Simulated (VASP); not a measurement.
# K3Na5Cl8 (P1) in VASP: single point with HSE06

Aim: the single point of K3Na5Cl8 with HSE06.

Program: VASP 6.6.1. These are calculated values, not measurements. Logs are shortened: lines on timing, memory, paths and dates and some standing lists are left out, and cuts for length are marked.

**1. The cell of the first run**

The typed cell holds 64 atoms: a = 11.730 Å, b = 11.730 Å, c = 11.730 Å, α = 90.00°, β = 90.00°, γ = 90.00°.

**2. Single point, HSE06**

File POSCAR:

```
K3Na5Cl8
1.0
   11.7295940000      0.0000000000      0.0000000000
    0.0000000000     11.7295940000      0.0000000000
    0.0000000000      0.0000000000     11.7295940000
Cl K Na
32 12 20
Direct
    0.2596970000      0.0057450000      0.0111130000
    0.2599360000      0.0117350000      0.4879100000
    0.2402070000      0.4962670000      0.0005880000
    0.2397220000      0.4891930000      0.5013820000
    0.7379150000      0.0111070000      0.0099710000
    0.7385700000      0.9919320000      0.4890700000
    0.7623050000      0.4892310000      0.9898420000
    0.7617080000      0.5076020000      0.5109840000
    0.0024960000      0.2599610000      0.0120330000
    0.0097910000      0.2600310000      0.4868440000
    0.0098380000      0.7386710000      0.0018830000
    0.9908490000      0.7391260000      0.4976320000
    0.4974940000      0.2395080000      0.0119750000
    0.4899500000      0.2386570000      0.4866230000
    0.4895870000      0.7615940000      0.0019220000
    0.5089180000      0.7604690000      0.4975420000
    0.0022090000      0.9967790000      0.2495890000
    0.9992990000      0.9825630000      0.7492650000
    0.0108210000      0.5026930000      0.2505320000
    0.0019990000      0.5102190000      0.7497520000
    0.4976250000      0.9973280000      0.2498570000
    0.4993980000      0.9861860000      0.7481150000
    0.4875310000      0.5048340000      0.2502830000
    0.4993850000      0.5134380000      0.7500570000
    0.2499980000      0.2510800000      0.2466780000
    0.2500780000      0.2629550000      0.7554220000
    0.2495860000      0.7506180000      0.2402000000
    0.2497410000      0.7383240000      0.7610480000
    0.7497600000      0.2397890000      0.2405810000
    0.7500320000      0.2613090000      0.7613800000
    0.7497350000      0.7599730000      0.2582240000
    0.7502130000      0.7393100000      0.7407660000
    0.0007110000      0.9997790000      0.0022380000
    0.9993090000      0.9982040000      0.4966660000
    0.4984130000      0.4998320000      0.0000020000
    0.4992090000      0.5008890000      0.5002930000
    0.2500130000      0.7488360000      0.4993380000
    0.7498000000      0.2498490000      0.4976300000
    0.7497230000      0.7502660000      0.9996950000
    0.2513870000      0.9997340000      0.7515050000
    0.7473200000      0.9975080000      0.7496200000
    0.7521740000      0.5001840000      0.2504410000
    0.0011250000      0.2537390000      0.7508940000
    0.4989420000      0.2493300000      0.7508100000
    0.0039970000      0.4994860000      0.0003640000
    0.0024560000      0.5015970000      0.4996790000
    0.4971740000      0.0001050000      0.0070050000
    0.4993180000      0.9975050000      0.4921860000
    0.2501240000      0.2528070000      0.0063970000
    0.2500150000      0.2524220000      0.4894040000
    0.2499110000      0.7465310000      0.0021100000
    0.7501000000      0.2501630000      0.0044510000
    0.7498570000      0.7499380000      0.4993920000
    0.2526390000      0.0020050000      0.2477480000
    0.2469110000      0.4984930000      0.2471130000
    0.2454190000      0.5015260000      0.7534970000
    0.7446210000      0.9995190000      0.2496890000
    0.7564930000      0.5036520000      0.7502840000
    0.0052490000      0.2523090000      0.2478650000
    0.0031500000      0.7476890000      0.2498220000
    0.9997950000      0.7418510000      0.7497050000
    0.4942480000      0.2404210000      0.2477010000
    0.4962930000      0.7566620000      0.2499290000
    0.4998770000      0.7497410000      0.7496800000
```

File INCAR.step1:

```
  ALGO = Normal
  EDIFF = 1E-5
  ENCUT = 520
  GGA = PE
  ISIF = 2
  ISMEAR = -1
  LASPH = True
  LREAL = Auto
  LUSENCCL = False
  LWAVE = True
  NBANDS = 274
  NELM = 60
  PREC = Accurate
  SIGMA = 0.05
```

File INCAR.step2:

```
  ALGO = Normal
  EDIFF = 1E-7
  ENCUT = 520
  GGA = PE
  HFSCREEN = 0.2079
  ISIF = 2
  ISMEAR = -1
  ISTART = 1
  LASPH = True
  LCHARG = True
  LELF = True
  LHFCALC = True
  LREAL = Auto
  LUSENCCL = False
  LVHAR = True
  LWAVE = False
  NBANDS = 274
  NELM = 60
  PREC = Accurate
  PRECFOCK = Fast
  SIGMA = 0.05
```

File KPOINTS:

```
k-points
0
Gamma
  1 1 1
```

Potentials or basis: VASP PAW PBE potentials, release 64 (Cl, K_sv, Na_pv).

Run with:

```
$ cat potpaw_PBE.64/Cl/POTCAR potpaw_PBE.64/K_sv/POTCAR potpaw_PBE.64/Na_pv/POTCAR > POTCAR
$ cp INCAR.step1 INCAR
$ mpirun -np 1 vasp_gam > vasp.out
$ cp INCAR.step2 INCAR
$ mpirun -np 1 vasp_gam > vasp.out
```

OUTCAR:

```text
EDIFF = 1E-7
   ENCUT = 520
   GGA = PE
   HFSCREEN = 0.2079
   ISIF = 2
   ISMEAR = -1
   ISTART = 1
   LASPH = True
   LHFCALC = True
   LREAL = Auto
   NELM = 60
   PREC = Accurate
   PRECFOCK = Fast

 ion  position               nearest neighbor table
   1  0.260  0.006  0.011-  33 3.04  40 3.05
   2  0.260  0.012  0.488-  34 3.06  37 3.09  40 3.10
   3  0.240  0.496  0.001-  35 3.03
   4  0.240  0.489  0.501-  36 3.05  37 3.05
   5  0.738  0.011  0.010-  41 3.06  39 3.07  33 3.09
   6  0.739  0.992  0.489-  38 3.03  41 3.06  34 3.06
   7  0.762  0.489  0.990-  42 3.06  39 3.07  35 3.10
   8  0.762  0.508  0.511-  38 3.03  42 3.06  36 3.08
   9  0.002  0.260  0.012-  33 3.05  43 3.06
  10  0.010  0.260  0.487-  38 3.05  34 3.08  43 3.10
  11  0.010  0.739  0.002-  39 3.05  33 3.06
  12  0.991  0.739  0.498-  34 3.04  37 3.04
  13  0.497  0.240  0.012-  35 3.06  44 3.07
  14  0.490  0.239  0.487-  38 3.05  36 3.08  44 3.10
  15  0.490  0.762  0.002-  39 3.05  35 3.07
  16  0.509  0.760  0.498-  37 3.04  36 3.05
  17  0.002  0.997  0.250-  34 2.90  33 2.90
  18  0.999  0.983  0.749-  41 2.96  40 2.96  34 2.97  33 2.97  43 3.18
  19  0.011  0.503  0.251-  42 3.03
  20  0.002  0.510  0.750-  61 2.72  43 3.01
  21  0.498  0.997  0.250-
  22  0.499  0.986  0.748-  41 2.91  40 2.91  44 3.09
  23  0.488  0.505  0.250-  36 2.94  35 2.94  42 3.10
  24  0.499  0.513  0.750-  36 2.93  35 2.94  44 3.10
  25  0.250  0.251  0.247-
  26  0.250  0.263  0.755-  43 2.92  44 2.92  40 3.09
  27  0.250  0.751  0.240-  37 3.04
  28  0.250  0.738  0.761-  40 3.07  37 3.07
  29  0.750  0.240  0.241-  38 3.02  42 3.06
  30  0.750  0.261  0.761-  43 2.95  44 2.95  38 3.10  41 3.10
  31  0.750  0.760  0.258-  39 3.03  42 3.05
  32  0.750  0.739  0.741-  41 3.03  39 3.04
  33  0.001  1.000  0.002-  17 2.90  18 2.97   1 3.04   9 3.05  11 3.06   5 3.09
  34  0.999  0.998  0.497-  17 2.90  18 2.97  12 3.04   6 3.06   2 3.06  10 3.08
  35  0.498  0.500  0.000-  24 2.94  23 2.94   3 3.03  13 3.06  15 3.07   7 3.10
  36  0.499  0.501  0.500-  24 2.93  23 2.94   4 3.05  16 3.05  14 3.08   8 3.08
  37  0.250  0.749  0.499-  27 3.04  16 3.04  12 3.04   4 3.05  28 3.07   2 3.09
  38  0.750  0.250  0.498-  29 3.02   6 3.03   8 3.03  14 3.05  10 3.05  30 3.10
  39  0.750  0.750  1.000-  31 3.03  32 3.04  11 3.05  15 3.05   5 3.07   7 3.07
  40  0.251  1.000  0.752-  22 2.91  18 2.96   1 3.05  28 3.07  26 3.09   2 3.10
  41  0.747  0.998  0.750-  22 2.91  18 2.96  32 3.03   6 3.06   5 3.06  30 3.10
  42  0.752  0.500  0.250-  19 3.03  31 3.05  29 3.06   8 3.06   7 3.06  23 3.10
  43  0.001  0.254  0.751-  26 2.92  30 2.95  20 3.01   9 3.06  10 3.10  18 3.18
  44  0.499  0.249  0.751-  26 2.92  30 2.95  13 3.07  22 3.09  24 3.10  14 3.10
  45  0.004  0.499  0.000-
  46  0.002  0.502  0.500-
  47  0.497  0.000  0.007-
  48  0.499  0.998  0.492-
  49  0.250  0.253  0.006-
  50  0.250  0.252  0.489-
[... 8 lines left out ...]
  59  0.005  0.252  0.248-
  60  0.003  0.748  0.250-
  61  1.000  0.742  0.750-  20 2.72
  62  0.494  0.240  0.248-
  63  0.496  0.757  0.250-
  64  0.500  0.750  0.750-

  LATTYP: Found a simple cubic cell.
 ALAT       =    11.7295940000

  Lattice vectors:

 A1 = (  11.7295940000,   0.0000000000,   0.0000000000)
 A2 = (   0.0000000000,  11.7295940000,   0.0000000000)
 A3 = (   0.0000000000,   0.0000000000,  11.7295940000)

Analysis of symmetry for initial positions (statically):
=====================================================================
 Subroutine PRICEL returns:
 Original cell was already a primitive cell.

 Routine SETGRP: Setting up the symmetry group for a
 simple cubic supercell.

 Subroutine GETGRP returns: Found  1 space group operations
 (whereof  1 operations were pure point group operations)
 out of a pool of 48 trial point group operations.

The static configuration has the point symmetry C_1 .

Analysis of symmetry for dynamics (positions and initial velocities):
=====================================================================
 Subroutine PRICEL returns:
 Original cell was already a primitive cell.

[... 181 lines left out ...]
 Subroutine IBZKPT returns following result:
 ===========================================

 Found      1 irreducible k-points:

 Following reciprocal coordinates:
            Coordinates               Weight
  0.000000  0.000000  0.000000      1.000000
   k-points           NKPTS =      1   k-points in BZ     NKDIM =      1   number of bands    NBANDS=    274
   number of dos      NEDOS =    301   number of ions     NIONS =     64
   total plane-waves  NPLWV = 729000
   dimension x,y,z NGX =    90 NGY =   90 NGZ =   90
   dimension x,y,z NGXF=   180 NGYF=  180 NGZF=  180
   ions per type =              32  12  20
   NGX,Y,Z   is equivalent  to a cutoff of  12.76, 12.76, 12.76 a.u.
   NGXF,Y,Z  is equivalent  to a cutoff of  25.51, 25.51, 25.51 a.u.
 SYSTEM =  unknown system
   PREC   = accura    normal or accurate (medium, high low for compatibility)
   ISTART =      1    job   : 0-new  1-cont  2-samecut
   ICHARG =      0    charge: 1-file 2-atom 10-const
   ISPIN  =      1    spin polarized calculation?
   LNONCOLLINEAR =      F non collinear calculations
   LSORBIT =      F    spin-orbit coupling
   LASPH  =      T    aspherical Exc in radial PAW
   ENCUT  =  520.0 eV  38.22 Ry    6.18 a.u.  21.81 21.81 21.81*2*pi/ulx,y,z
   NELM   =     60;   NELMIN=  2; NELMDL=  0     # of ELM steps
   EDIFF  = 0.1E-06   stopping-criterion for ELM
   LREAL  =      T    real-space projection
   EDIFFG = 0.1E-05   stopping-criterion for IOM
   NSW    =      0    number of steps for IOM
   IBRION =     -1    ionic relax: 0-MD 1-quasi-New 2-CG
   NFREE  =      0    steps in history (QN), initial steepest desc. (CG)
   ISIF   =      2    stress and relaxation
   ISYM   =      3    0-nonsym 1-usesym 2-fastsym
   POTIM  = 0.5000    time-step for ionic-motion
   TEBEG  =    0.0;   TEEND  =   0.0 temperature during run
   PSTRESS=    0.0 pullay stress
   NELECT =     472.0000    total number of electrons
   NUPDOWN=      -1.0000    fix difference up-down
   EMIN   =  10.00;   EMAX   =-10.00  energy-range for DOS
   EFERMI =   0.00;   METHOD = LEGACY
   ISMEAR =    -1;   SIGMA  =   0.05  broadening in eV -4-tet -1-fermi 0-gaus
   EFERMI_NEDOS =   21; number of points for ismear=-14 and -15
   IALGO  =     38    algorithm
   IMIX   =      1    mixing-type and parameters
     AMIX     =   0.40;   BMIX     =  1.00
     AMIX_MAG =   1.60;   BMIX_MAG =  1.00
  volume/ion in A,a.u.               =      25.22       170.16
  Fermi-wavevector in a.u.,A,eV,Ry     =   1.086690  2.053547 16.067067  1.180896
  Thomas-Fermi vector in A             =   2.222833
   LORBIT       =      0    0 simple, 1 ext, 2 COOP (PROOUT), +10 PAW based schemes
   GGA     = PE    functional components
   LHFCALC =     T    Hartree Fock is set to
   PRECFOCK=fast      Normal, Fast or Accurate (Low or Medium for compatibility)
   ENCUT4O =  -1.0   cutoff for four orbital integrals eV
   NKREDX  =     1    reduce k-point grid by
   NKREDY  =     1    reduce k-point grid by
   NKREDZ  =     1    reduce k-point grid by
   AEXX    =    0.2500 exact exchange contribution
   HFSCREEN=    0.2079 screening length (either q_TF or 0.3 A-1)
   HFSCREENC=   0.2079 screening length for correlation (either q_TF or 0.3 A-1)
   ENCUTFOCK=  -1.0 apply spherical cutoff to Coloumb kernel
   IVDW    =     0    specifies the selected vdW correction
   LEPSILON=     F    determine dielectric tensor
   LRPA    =     F    only Hartree local field effects (RPA)
 non-spin polarized calculation
  energy-cutoff  :      520.00
  volume of cell :     1613.80
 maximum number of plane-waves:     21754
 NGX is ok and might be reduce to    90

 number of electron     472.0000037 magnetization

 Free energy of the ion-electron system (eV)
  ---------------------------------------------------
  ext. energy  EPLUGINS =         0.00000000
  ---------------------------------------------------
  free energy    TOTEN  =      -250.14771426 eV

  energy without entropy =     -250.14771426  energy(sigma->0) =     -250.14771426

 E-fermi :  -0.7803     XC(G=0):  -6.6435

 val. band max:       -2.1046408234   @ k =   0.0000   0.0000   0.0000
 cond. band min:       4.3352576153   @ k =   0.0000   0.0000   0.0000
 fundamental gap:      6.4398984386
 Fermi energy:        -0.7803294297

 k-point     1 :       0.0000    0.0000    0.0000
  band No.  band energies     occupation
      1     -31.3661      2.00000
      2     -31.3306      2.00000
      3     -31.3065      2.00000
      4     -31.2934      2.00000
      5     -31.2836      2.00000
      6     -31.2744      2.00000
[... 240 lines left out ...]
    247       6.5715      0.00000
    248       6.6389      0.00000
 [bands above 248 left out]

------------------------ aborting loop because EDIFF is reached ----------------------------------------

  FORCE on cell =-STRESS in cart. coord.  units (eV):
  Direction    XX          YY          ZZ          XY          YZ          ZX
  --------------------------------------------------------------------------------------
  -------------------------------------------------------------------------------------
  Total       10.2746577      7.4192112     10.3095402      0.3386147      0.4174530     -0.0149108
  in kB       10.2006772      7.3657908     10.2353086      0.3361766      0.4144472     -0.0148034
  external PRESSURE =       9.2672589 kB  Pullay stress =       0.0000000 kB

 VOLUME and BASIS-vectors are now :
 -----------------------------------------------------------------------------
  energy-cutoff  :      520.00
  volume of cell :     1613.80
      direct lattice vectors                 reciprocal lattice vectors
    11.729594000  0.000000000  0.000000000     0.085254443  0.000000000  0.000000000
     0.000000000 11.729594000  0.000000000     0.000000000  0.085254443  0.000000000
     0.000000000  0.000000000 11.729594000     0.000000000  0.000000000  0.085254443

 POSITION                                       TOTAL-FORCE (eV/Angst)
 -----------------------------------------------------------------------------------
      3.04614      0.06739      0.13035         0.025689      0.002785      0.024556
      3.04894      0.13765      5.72299         0.023497      0.026597     -0.023855
      2.81753      5.82101      0.00690        -0.022192     -0.002120     -0.002385
      2.81184      5.73804      5.88101        -0.022656     -0.028363      0.001054
      8.65544      0.13028      0.11696        -0.024256      0.027743      0.024193
      8.66313     11.63496      5.73659        -0.026100     -0.023958     -0.026409
[... 56 lines left out ...]
      5.82132      8.87534      2.93157        -0.001053      0.000304     -0.002456
      5.86335      8.79416      8.79344        -0.001249      0.002024      0.001251
 -----------------------------------------------------------------------------------
    total drift:                                0.005949     -0.003467     -0.006079

  FREE ENERGIE OF THE ION-ELECTRON SYSTEM (eV)
  ---------------------------------------------------
  free  energy   TOTEN  =      -250.1477142572 eV

  energy  without entropy=     -250.1477142572  energy(sigma->0) =     -250.14771426
```

Run time: 17 min. Hardware: 1 × NVIDIA H100 80GB with 1 thread of AMD EPYC 7R13 (Zen 3), shared host; peak memory 1.9 GiB.

What came out:

- Free energy: -250.1477 eV
- Pressure: 0.9 GPa
- Largest force: 0.044 eV/Å
- Band gap on the k mesh: 6.44 eV

Forces on the atoms (eV/Å):
```
Cl   0.026  0.003  0.025
Cl   0.023  0.027 -0.024
Cl  -0.022 -0.002 -0.002
Cl  -0.023 -0.028  0.001
Cl  -0.024  0.028  0.024
Cl  -0.026 -0.024 -0.026
Cl   0.023 -0.026 -0.025
Cl   0.023  0.022  0.027
Cl  -0.002  0.023  0.025
Cl   0.026  0.021 -0.023
Cl   0.025 -0.022  0.001
Cl  -0.025 -0.025 -0.003
Cl   0.001 -0.025  0.025
Cl  -0.026 -0.022 -0.024
Cl  -0.026  0.022  0.000
Cl   0.025  0.025 -0.003
Cl   0.001 -0.003  0.002
Cl   0.000 -0.036 -0.002
Cl   0.024  0.002  0.003
Cl   0.000  0.032 -0.002
Cl   0.001 -0.002  0.004
Cl  -0.001 -0.033 -0.003
Cl  -0.030  0.007  0.001
Cl  -0.004  0.032 -0.001
Cl   0.002  0.000  0.004
Cl   0.002  0.030  0.006
Cl   0.000  0.002 -0.022
Cl   0.000 -0.026  0.026
Cl  -0.002 -0.021 -0.027
Cl   0.000  0.030  0.031
Cl   0.001  0.025  0.025
Cl  -0.001 -0.028 -0.024
K   -0.014  0.001 -0.022
K   -0.002  0.012  0.018
K    0.019 -0.002 -0.001
K    0.018 -0.018 -0.005
K   -0.002  0.005  0.007
K    0.002  0.003  0.008
K    0.000 -0.002  0.000
K   -0.009  0.011 -0.007
K    0.013  0.017  0.001
K   -0.014 -0.003  0.000
K   -0.004 -0.027 -0.007
K    0.006 -0.005 -0.013
Na   0.003  0.002  0.003
Na   0.001  0.002 -0.002
Na  -0.001 -0.002  0.004
Na   0.001 -0.001 -0.001
Na  -0.002  0.003  0.004
Na  -0.001  0.002  0.000
Na  -0.002 -0.003  0.001
Na  -0.001  0.001  0.001
Na   0.001 -0.002  0.001
Na   0.001  0.000 -0.004
Na  -0.005  0.001 -0.002
Na  -0.002  0.000  0.002
Na   0.001  0.001 -0.002
Na  -0.002  0.003  0.001
Na   0.003 -0.001 -0.002
Na   0.000  0.001 -0.001
Na   0.002 -0.005  0.001
Na   0.001  0.000  0.000
Na  -0.001  0.000 -0.002
Na  -0.001  0.002  0.001
```

Stress tensor (GPa, compression positive):
```
1.02 0.03 0.00
0.03 0.74 0.04
0.00 0.04 1.02
```

Caveat: the k points lie up to 0.54 Å⁻¹ apart; the PAW data sets were made with another functional, which shifts forces and pressure a little. A k mesh can miss the band edges.
